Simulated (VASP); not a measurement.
**Au: single point with PBEsol**

The system is Au, a slab with vacuum.

```
CELL_PARAMETERS angstrom
2.88773 0.00000 0.00000
0.00000 2.88773 0.00000
0.00000 0.00000 19.53294
ATOMIC_POSITIONS crystal
Au 0.50000 0.50000 0.20478
Au 0.00000 0.00000 0.30802
Au 0.50000 0.50000 0.41125
```

```
Program                : VASP 6.6.1
Task                   : single point
Functional             : PBEsol
Potentials or basis    : VASP PAW PBE potentials, release 64 (Au)
Cutoff                 : 400 eV
k mesh                 : 9 × 9 × 1
Occupations            : gaussian, width 0.1 eV
Spin                   : no spin polarisation
Dipole correction      : yes
Further INCAR settings : ALGO = Normal; EDIFF = 1e-06; NBANDS = 24; NELMDL = -8
```

* Largest force: 0.091 eV/Å
* Band gap on the k mesh: zero (an odd number of electrons rules out a gap without spin polarisation)

Forces in eV/Å, atoms in the order of the input:
```
Au   0.000  0.000  0.091
Au   0.000  0.000  0.000
Au   0.000  0.000 -0.091
```

Levels at points of the mesh, in eV from the Fermi level:
```csv
k point,band 13,band 14,band 15,band 16,band 17,band 18,band 19,band 20,band 21,band 22
"(0.00, 0.00, 0.00)",-2.53,-1.83,-1.54,-1.49,-1.49,-0.77,1.69,5.10,5.66,6.31
```

Run time: 80 s on 1 thread of Intel Xeon 8481C, on a shared host, peak memory 0.22 GiB.

Caveat: the PAW data sets were made with another functional, which shifts forces and pressure a little; spin-orbit coupling is left out, which moves the levels of the heavy elements.
